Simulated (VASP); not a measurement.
A run of VASP 6.6.1:

Contents of POSCAR:

```
Ba
1.0
   -2.5065000000      2.5065000000      2.5065000000
    2.5065000000     -2.5065000000      2.5065000000
    2.5065000000      2.5065000000     -2.5065000000
Ba
1
Direct
    0.0000000000      0.0000000000      0.0000000000
```

INCAR.step1

```
PREC = Accurate
ENCUT = 550
ISMEAR = -1
SIGMA = 0.02
LREAL = False
LASPH = True
NELM = 120
GGA = PE
ALGO = Normal
EDIFF = 1E-5
LWAVE = True
LCHARG = False
GGA_COMPAT = False
IBRION = 2
ISIF = 3
EDIFFG = -0.005
NELMIN = 4
NSW = 100
```

Contents of INCAR.step2:

```
PREC = Accurate
ENCUT = 550
EDIFF = 1E-7
ISMEAR = -1
SIGMA = 0.02
LREAL = False
LASPH = True
NELM = 120
ALGO = Normal
ISIF = 3
LWAVE = False
LCHARG = False
METAGGA = R2SCAN
LMIXTAU = True
IBRION = 2
NSW = 80
EDIFFG = -0.02
ISTART = 1
GGA_COMPAT = False
NELMIN = 4
```

File KPOINTS:

```
regular mesh
0
Gamma
  6 6 6
```

Potentials or basis: VASP PAW PBE potentials, release 64 (Ba_sv).

Launch:

```bash
$ cat potpaw_PBE.64/Ba_sv/POTCAR > POTCAR
$ cp INCAR.step1 INCAR
$ mpirun -np 1 vasp_std > vasp.out
$ cp INCAR.step2 INCAR
$ mpirun -np 1 vasp_std > vasp.out
```

Hardware: 1 thread of Intel(R) Xeon(R) Processor (Emerald Rapids), with other jobs on the host.

Estimate the wall time of this run.

Run time: 4.8 min on 1 thread of Intel(R) Xeon(R) Processor (Emerald Rapids) (shared host), peak memory 0.22 GiB. Counts: k points 16, ion steps 3.
